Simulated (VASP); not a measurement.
Write the native input for VASP 6.6.1 that does the following.

```
Task                   : single point
Functional             : LDA
Potentials or basis    : VASP PAW LDA potentials, release 64 (S)
Cutoff                 : 500 eV
k mesh                 : 2 × 4 × 4
Occupations            : fermi-dirac, width 0.2 eV
Spin                   : no spin polarisation
Dipole correction      : no
Further INCAR settings : ALGO = Normal; EDIFF = 1e-06; NBANDS = 13
```

The structure of S lies in POSCAR:

```
S
1.0
   11.0151400000      0.0000000000      0.0000000000
    0.0000000000      2.8913000000      2.9399800000
    0.0000000000     -2.8913000000      2.9399800000
S
2
Direct
    0.0977400000      0.7866800000      0.2866800000
    0.9022600000      0.2866800000      0.7866800000
```

One way to write it, as run:

INCAR

```
  ALGO = Normal
  EDIFF = 1E-6
  ENCUT = 500
  GGA = CA
  GGA_COMPAT = F
  ISIF = 2
  ISMEAR = -1
  LASPH = T
  LCHARG = F
  LREAL = F
  LWAVE = F
  NBANDS = 13
  NELM = 120
  PREC = Accurate
  SIGMA = 0.2
```

KPOINTS

```
k-points
0
Gamma
  2 4 4
```

Potentials or basis: VASP PAW LDA potentials, release 64 (S).

Command:

```sh
$ cat potpaw_LDA.64/S/POTCAR > POTCAR
$ mpirun -np 1 vasp_std > vasp.out
```

Results of the run:

```json
{"Largest force": "1.421 eV/Å", "Band gap on the k mesh": "zero (bands 6 and 7 overlap by 0.22 eV)"}
```

Caveat: the k points lie up to 0.38 Å⁻¹ apart; there is no dipole correction, which matters where the two faces differ.

Run time: 25 s on 1 thread of Intel(R) Xeon(R) Platinum 8375C CPU @ 2.90GHz (Ice Lake) (shared host), peak memory 0.19 GiB.
